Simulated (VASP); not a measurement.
# Ti2O3 (R-3c) in VASP: electric field gradients with PBEsol

Aim: the electric field gradients of Ti2O3 with PBEsol.

Everything below comes from runs of VASP 6.6.1. Logs are shortened: lines on timing, memory, paths and dates and some standing lists are left out, and cuts for length are marked.

**1. The cell of the first run**

Symmetry: R-3c, No. 167, trigonal system. The conventional cell has a = 5.126 Å, b = 5.126 Å, c = 13.878 Å, α = 90.00°, β = 90.00°, γ = 120.00°. Ti (site symmetry 3) has 6 O at 2.02 to 2.08 Å and 1 Ti at 2.68 Å within 2.7 Å. Within 3.1 Å of O (site symmetry 2) lie 4 Ti at 2.02 to 2.08 Å and 12 O at 2.76 to 3.06 Å.

**2. Electric field gradients, PBEsol, collinear spin**

INCAR reads:

```
SYSTEM = Ti2O3
ALGO     = Normal         ! electronic algorithm
EDIFF    = 1E-8           ! SCF threshold, eV
ENCUT    = 520            ! plane-wave cutoff, eV
GGA      = PS             ! functional
GGA_COMPAT= .FALSE.      
ISIF     = 2              ! what is computed and relaxed
ISMEAR   = -1             ! smearing method
ISPIN    = 2              ! spin polarisation
LASPH    = .TRUE.         ! aspherical terms in the spheres
LCHARG   = .FALSE.        ! write CHGCAR
LEFG     = .TRUE.       
LMAXMIX  = 4              ! l up to which the mixer works
LORBIT   = 11             ! projections on sites
LREAL    = .FALSE.        ! projectors in reciprocal space
LWAVE    = .FALSE.        ! write WAVECAR
MAGMOM   = 1 1 1 1 0 0 0 0 0 0 ! initial moments
NBANDS   = 57             ! bands
NELM     = 200            ! most SCF steps
PREC     = Accurate       ! precision mode
SIGMA    = 0.02           ! smearing width, eV
```

KPOINTS reads:

```
k-points
0
G
  3 3 3
  0 0 0
```

POSCAR reads:

```
Ti2O3
1.0
    2.5630000000      1.4797487399      4.6260000000
   -2.5630000000      1.4797487399      4.6260000000
    0.0000000000     -2.9594974799      4.6260000000
Ti O
4 6
Direct
    0.3467200000      0.3467200000      0.3467200000
    0.1532800000      0.1532800000      0.1532800000
    0.6532800000      0.6532800000      0.6532800000
    0.8467200000      0.8467200000      0.8467200000
    0.5607000000      0.9393000000      0.2500000000
    0.2500000000      0.5607000000      0.9393000000
    0.9393000000      0.2500000000      0.5607000000
    0.4393000000      0.0607000000      0.7500000000
    0.7500000000      0.4393000000      0.0607000000
    0.0607000000      0.7500000000      0.4393000000
```

Potentials or basis: VASP PAW PBE potentials, release 64 (Ti_sv, O).

The run is started by

```bash
$ cat potpaw_PBE.64/Ti_sv/POTCAR potpaw_PBE.64/O/POTCAR > POTCAR
$ mpirun -np 1 vasp_std > vasp.out
```

OUTCAR:

```text
SYSTEM = Ti2O3
   EDIFF = 1E-8
   ENCUT = 520
   GGA = PS
   ISIF = 2
   ISMEAR = -1
   ISPIN = 2
   LASPH = .TRUE.
   LORBIT = 11
   LREAL = .FALSE.
   NELM = 200
   PREC = Accurate

 ion  position               nearest neighbor table
   1  0.347  0.347  0.347-   9 2.02  10 2.02   8 2.02   7 2.08   5 2.08   6 2.08   2 2.68
   2  0.153  0.153  0.153-  10 2.02   9 2.02   8 2.02   6 2.08   5 2.08   7 2.08   1 2.68
   3  0.653  0.653  0.653-   6 2.02   7 2.02   5 2.02  10 2.08   8 2.08   9 2.08   4 2.68
   4  0.847  0.847  0.847-   7 2.02   6 2.02   5 2.02   9 2.08   8 2.08  10 2.08   3 2.68
   5  0.561  0.939  0.250-   3 2.02   4 2.02   1 2.08   2 2.08
   6  0.250  0.561  0.939-   3 2.02   4 2.02   2 2.08   1 2.08
   7  0.939  0.250  0.561-   4 2.02   3 2.02   1 2.08   2 2.08
   8  0.439  0.061  0.750-   1 2.02   2 2.02   3 2.08   4 2.08
   9  0.750  0.439  0.061-   1 2.02   2 2.02   4 2.08   3 2.08
  10  0.061  0.750  0.439-   2 2.02   1 2.02   3 2.08   4 2.08

  LATTYP: Found a trigonal (rhomboedric) cell.
 ALAT       =     5.4916756398
 COS(alpha) =     0.5643703295

  Lattice vectors:

 A1 = (   2.5630000000,   1.4797487399,   4.6260000000)
 A2 = (  -2.5630000000,   1.4797487399,   4.6260000000)
 A3 = (   0.0000000000,  -2.9594974799,   4.6260000000)

Analysis of symmetry for initial positions (statically):
=====================================================================
 Subroutine PRICEL returns:
 Original cell was already a primitive cell.

 Routine SETGRP: Setting up the symmetry group for a
 trigonal (rhombohedral) supercell.

 Subroutine GETGRP returns: Found 12 space group operations
 (whereof  6 operations were pure point group operations)
 out of a pool of 12 trial point group operations.

The static configuration has the point symmetry S_6 .
 The point group associated with its full space group is D_3d.

Analysis of symmetry for dynamics (positions and initial velocities):
=====================================================================
 Subroutine PRICEL returns:
 Original cell was already a primitive cell.

 Routine SETGRP: Setting up the symmetry group for a
 trigonal (rhombohedral) supercell.

 Subroutine GETGRP returns: Found 12 space group operations
 (whereof  6 operations were pure point group operations)
 out of a pool of 12 trial point group operations.

The dynamic configuration has the point symmetry S_6 .
 The point group associated with its full space group is D_3d.

Analysis of structural, dynamic, and magnetic symmetry:
=====================================================================
 Subroutine PRICEL returns:
 Original cell was already a primitive cell.

 Routine SETGRP: Setting up the symmetry group for a
 trigonal (rhombohedral) supercell.

 Subroutine GETGRP returns: Found 12 space group operations
 (whereof  6 operations were pure point group operations)
 out of a pool of 12 trial point group operations.

The overall configuration has the point symmetry S_6 .
 The point group associated with its full space group is D_3d.

 Subroutine INISYM returns: Found 12 space group operations
 (whereof  6 operations are pure point group operations),
 and found     1 'primitive' translations

----------------------------------------------------------------------------------------

                                     Primitive cell

  volume of cell :     105.2673

  direct lattice vectors                    reciprocal lattice vectors
     2.563000000  1.479748740  4.626000000     0.195083886  0.112631734  0.072056492
    -2.563000000  1.479748740  4.626000000    -0.195083886  0.112631734  0.072056492
     0.000000000 -2.959497480  4.626000000     0.000000000 -0.225263468  0.072056492

  length of vectors
     5.491675640  5.491675640  5.491675640     0.236507438  0.236507438  0.236507438

  position of ions in fractional coordinates (direct lattice)
     0.346720000  0.346720000  0.346720000
     0.153280000  0.153280000  0.153280000
     0.653280000  0.653280000  0.653280000
     0.846720000  0.846720000  0.846720000
     0.560700000  0.939300000  0.250000000
     0.250000000  0.560700000  0.939300000
     0.939300000  0.250000000  0.560700000
     0.439300000  0.060700000  0.750000000
     0.750000000  0.439300000  0.060700000
     0.060700000  0.750000000  0.439300000

  ion indices of the primitive-cell ions
[... 99 lines left out ...]
 NGX is ok and might be reduce to    42

 number of electron      84.0000023 magnetization      -0.2250897

 number of electron      84.0000023 magnetization       0.0000951

 Free energy of the ion-electron system (eV)
  ---------------------------------------------------
  ext. energy  EPLUGINS =         0.00000000
  ---------------------------------------------------
  free energy    TOTEN  =       -94.48757201 eV

  energy without entropy =      -94.47966725  energy(sigma->0) =      -94.48361963

 E-fermi :   8.5612     XC(G=0): -11.9674

 val. band max:        8.5557597422   @ k =   0.3333   0.3333   0.3333
 cond. band min:       8.5772307632   @ k =  -0.3333   0.3333   0.3333
 fundamental gap:      0.0214710211
 Fermi energy:         8.5611793703

 spin component 1

 k-point     1 :       0.0000    0.0000    0.0000
  band No.  band energies     occupation
      1     -49.6284      1.00000
      2     -49.5667      1.00000
      3     -49.5587      1.00000
      4     -49.5117      1.00000
      5     -26.2356      1.00000
      6     -26.2356      1.00000
[... 331 lines left out ...]
     53      11.1375      0.00000
     54      11.2587      0.00000
 Fermi energy:         8.5611793703

 spin component 2

 k-point     1 :       0.0000    0.0000    0.0000
  band No.  band energies     occupation
      1     -49.6284      1.00000
      2     -49.5667      1.00000
      3     -49.5587      1.00000
      4     -49.5117      1.00000
      5     -26.2356      1.00000
      6     -26.2356      1.00000
[... 331 lines left out ...]
     53      11.1375      0.00000
     54      11.2587      0.00000
 [bands above 54 left out]

------------------------ aborting loop because EDIFF is reached ----------------------------------------

  FORCE on cell =-STRESS in cart. coord.  units (eV):
  Direction    XX          YY          ZZ          XY          YZ          ZX
  --------------------------------------------------------------------------------------
  -------------------------------------------------------------------------------------
  Total       -5.2859562     -5.2859562     -3.5400668     -0.0000000      0.0000000      0.0000000
  in kB      -80.4527104    -80.4527104    -53.8801229     -0.0000000      0.0000000      0.0000000
  external PRESSURE =     -71.5951812 kB  Pullay stress =       0.0000000 kB

 VOLUME and BASIS-vectors are now :
 -----------------------------------------------------------------------------
  energy-cutoff  :      520.00
  volume of cell :      105.27
      direct lattice vectors                 reciprocal lattice vectors
     2.563000000  1.479748740  4.626000000     0.195083886  0.112631734  0.072056492
    -2.563000000  1.479748740  4.626000000    -0.195083886  0.112631734  0.072056492
     0.000000000 -2.959497480  4.626000000     0.000000000 -0.225263468  0.072056492

 POSITION                                       TOTAL-FORCE (eV/Angst)
 -----------------------------------------------------------------------------------
      0.00000     -0.00000      4.81178         0.000000      0.000000     -0.175870
      0.00000     -0.00000      2.12722         0.000000     -0.000000      0.175870
      0.00000     -0.00000      9.06622         0.000000     -0.000000      0.175870
      0.00000     -0.00000     11.75078         0.000000      0.000000     -0.175870
     -0.97035      1.47975      8.09550        -0.091263      0.000000     -0.000000
     -0.79632     -1.58022      8.09550         0.045631     -0.079036      0.000000
      1.76668      0.10047      8.09550         0.045631      0.079036      0.000000
      0.97035     -1.47975      5.78250         0.091263      0.000000      0.000000
      0.79632      1.58022      5.78250        -0.045631      0.079036      0.000000
     -1.76668     -0.10047      5.78250        -0.045631     -0.079036      0.000000
 -----------------------------------------------------------------------------------
    total drift:                                0.000000     -0.000000     -0.000000

  FREE ENERGIE OF THE ION-ELECTRON SYSTEM (eV)
  ---------------------------------------------------
  free  energy   TOTEN  =       -94.4875720128 eV

  energy  without entropy=      -94.4796672543  energy(sigma->0) =      -94.48361963

 Electric field gradients (V/A^2)
---------------------------------------------------------------------
 ion       V_xx      V_yy      V_zz      V_xy      V_xz      V_yz
---------------------------------------------------------------------
   1       6.350     6.350   -12.700     0.000    -0.000     0.000
   2       6.350     6.350   -12.700    -0.000     0.000     0.000
   3       6.350     6.350   -12.700     0.000    -0.000     0.000
   4       6.350     6.350   -12.700    -0.000     0.000     0.000
   5      12.580   -12.291    -0.289    -0.000     0.000   -18.751
   6      -6.073     6.362    -0.289   -10.770    16.239     9.376
   7      -6.073     6.362    -0.289    10.770   -16.239     9.376
   8      12.580   -12.291    -0.289     0.000     0.000   -18.751
   9      -6.073     6.362    -0.289   -10.770    16.239     9.376
  10      -6.073     6.362    -0.289    10.770   -16.239     9.376
---------------------------------------------------------------------

 Electric field gradients after diagonalization (V/A^2)
 (convention: |V_zz| > |V_xx| > |V_yy|)
----------------------------------------------------------------------
 ion       V_xx      V_yy      V_zz     asymmetry (V_yy - V_xx)/ V_zz
----------------------------------------------------------------------
   1       6.350     6.350   -12.700       0.000
   2       6.350     6.350   -12.700       0.000
   3       6.350     6.350   -12.700       0.000
   4       6.350     6.350   -12.700       0.000
   5      13.398    12.580   -25.978       0.031
   6      13.398    12.580   -25.978       0.031
   7      13.398    12.580   -25.978       0.031
   8      13.398    12.580   -25.978       0.031
   9      13.398    12.580   -25.978       0.031
  10      13.398    12.580   -25.978       0.031
----------------------------------------------------------------------

           NMR quadrupolar parameters

 Cq : quadrupolar parameter    Cq=e*Q*V_zz/h
 eta: asymmetry parameters     (V_yy - V_xx)/ V_zz
 Q  : nuclear electric quadrupole moment in mb (millibarn)
----------------------------------------------------------------------
 ion       Cq(MHz)       eta       Q (mb)
----------------------------------------------------------------------
   1      -0.031       0.000       1.000
   2      -0.031       0.000       1.000
   3      -0.031       0.000       1.000
   4      -0.031       0.000       1.000
   5      -0.063       0.031       1.000
   6      -0.063       0.031       1.000
   7      -0.063       0.031       1.000
   8      -0.063       0.031       1.000
   9      -0.063       0.031       1.000
  10      -0.063       0.031       1.000
----------------------------------------------------------------------

 total charge

# of ion       s       p       d       tot
------------------------------------------
    1        2.180   6.208   1.888  10.277
    2        2.180   6.208   1.888  10.277
    3        2.180   6.208   1.888  10.277
    4        2.180   6.208   1.888  10.277
    5        1.556   3.483   0.000   5.039
    6        1.556   3.483   0.000   5.039
    7        1.556   3.483   0.000   5.039
    8        1.556   3.483   0.000   5.039
    9        1.556   3.483   0.000   5.039
   10        1.556   3.483   0.000   5.039
--------------------------------------------------
tot         18.054  45.734   7.552  71.340

 magnetization (x)

# of ion       s       p       d       tot
------------------------------------------
    1        0.000   0.000   0.000   0.000
    2        0.000   0.000   0.000   0.000
    3        0.000   0.000   0.000   0.000
    4        0.000   0.000   0.000   0.000
    5       -0.000  -0.000   0.000  -0.000
    6       -0.000  -0.000   0.000  -0.000
    7       -0.000  -0.000   0.000  -0.000
    8       -0.000  -0.000   0.000  -0.000
    9       -0.000  -0.000   0.000  -0.000
   10       -0.000  -0.000   0.000  -0.000
--------------------------------------------------
tot          0.000  -0.000   0.000   0.000
```

Run time: 3.1 min. Hardware: 1 thread of AMD EPYC 7R43 (Zen 3), shared host; peak memory 0.31 GiB.

Results:

* Free energy: -94.4876 eV
* Pressure: -7.2 GPa
* Largest force: 0.176 eV/Å
* Band gap on the k mesh: zero (filled and empty bands overlap)
* Net moment: 0.00 μB per cell
* Largest electric field gradient by atom: Ti -12.7; O -26.0 V/Å²
* Valence electrons inside the program's atomic spheres: Ti 10.28; O 5.04

Forces in eV/Å, atoms in the order of the input:
```
Ti   0.000  0.000 -0.176
Ti   0.000  0.000  0.176
Ti   0.000  0.000  0.176
Ti   0.000  0.000 -0.176
O   -0.091  0.000  0.000
O    0.046 -0.079  0.000
O    0.046  0.079  0.000
O    0.091  0.000  0.000
O   -0.046  0.079  0.000
O   -0.046 -0.079  0.000
```

Stress tensor (GPa, compression positive):
```
-8.05  0.00  0.00
 0.00 -8.05  0.00
 0.00  0.00 -5.39
```

Electric field gradients, principal values (V/Å²):
| atom | least | middle | greatest (by size) |
| --- | --- | --- | --- |
| 1 Ti | 6.350 | 6.350 | -12.700 |
| 2 Ti | 6.350 | 6.350 | -12.700 |
| 3 Ti | 6.350 | 6.350 | -12.700 |
| 4 Ti | 6.350 | 6.350 | -12.700 |
| 5 O | 12.580 | 13.398 | -25.978 |
| 6 O | 12.580 | 13.398 | -25.978 |
| 7 O | 12.580 | 13.398 | -25.978 |
| 8 O | 12.580 | 13.398 | -25.978 |
| 9 O | 12.580 | 13.398 | -25.978 |
| 10 O | 12.580 | 13.398 | -25.978 |

Caveat: the k points lie up to 0.50 Å⁻¹ apart; without QUAD_EFG the Cq values of the log hold for a quadrupole moment of 1 mb, not for the nuclei; the PAW data sets were made with another functional, which shifts forces and pressure a little; semilocal functionals often make such compounds metallic where correlation or magnetic order opens a gap, which also shifts bond lengths.

The gap in the log of VASP goes by the Fermi energy; the results here count the filled bands.